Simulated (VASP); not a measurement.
**HfO2: single point with LDA**

Crystal: HfO2.

```
Hf O
1.0
    -2.55750   -2.55750    0.00000
     2.55750   -2.55750    0.00000
     0.00000    0.00000   12.23000
Hf O
4 8
Direct
  0.00000 0.00000 0.78419
  0.50000 0.50000 0.15684
  0.00000 0.00000 0.36595
  0.50000 0.50000 0.57507
  0.50000 0.00000 0.05228
  0.00000 0.50000 0.26140
  0.50000 0.00000 0.47051
  0.00000 0.50000 0.67963
  0.50000 0.00000 0.26140
  0.00000 0.50000 0.47051
  0.50000 0.00000 0.67963
  0.00000 0.50000 0.05228
```

This cell differs from its parent crystal: the distance across one plane changed.

```json
{"Program": "VASP 6.6.1", "Task": "single point", "Functional": "LDA", "Potentials or basis": "VASP PAW LDA potentials, release 64 (Hf_pv, O)", "Cutoff": "520 eV", "k mesh": "6 × 6 × 3", "Occupations": "gaussian, width 0.05 eV", "Spin": "no spin polarisation", "Dipole correction": "no", "Further INCAR settings": "ALGO = Normal; EDIFF = 1e-07; NBANDS = 56"}
```

* Pressure: -20.6 GPa
* Largest force: 2.689 eV/Å
* Band gap on the k mesh: zero (bands 44 and 45 overlap by 0.25 eV)

Forces on the atoms (eV/Å):
```
Hf   0.000  0.000 -1.790
Hf   0.000  0.000 -2.689
Hf   0.000  0.000 -2.310
Hf   0.000  0.000 -2.016
O    0.000  0.000  0.702
O    0.000  0.000  1.137
O    0.000  0.000  1.137
O    0.000  0.000  1.427
O    0.000  0.000  1.137
O    0.000  0.000  1.137
O    0.000  0.000  1.427
O    0.000  0.000  0.702
```

Stress tensor (GPa, compression positive):
```
-18.95   0.00   0.00
  0.00 -18.95   0.00
  0.00   0.00 -23.83
```

Levels at points of the mesh, in eV from the Fermi level:
| k point | band 42 | band 43 | band 44 | band 45 | band 46 | band 47 |
| --- | --- | --- | --- | --- | --- | --- |
| (0.00, 0.00, 0.00) | -0.61 | -0.41 | 0.12 | 0.12 | 0.90 | 1.43 |
| (0.50, 0.00, 0.00) | -1.46 | -1.32 | -1.03 | 0.11 | 1.32 | 1.38 |
| (0.50, 0.50, 0.00) | -1.21 | -0.08 | -0.06 | 0.86 | 0.90 | 0.90 |

Run time: 3.9 min on 1 thread of Intel(R) Xeon(R) 6975P-C (Granite Rapids), on a shared host, peak memory 0.29 GiB.

Caveat: the cell differs from its parent crystal (the distance across one plane changed); the cell stands under tension; spin-orbit coupling is left out, which moves the levels of the heavy elements; forces of over 1 eV/Å act on the atoms, so gaps and moduli don't describe the material at rest.
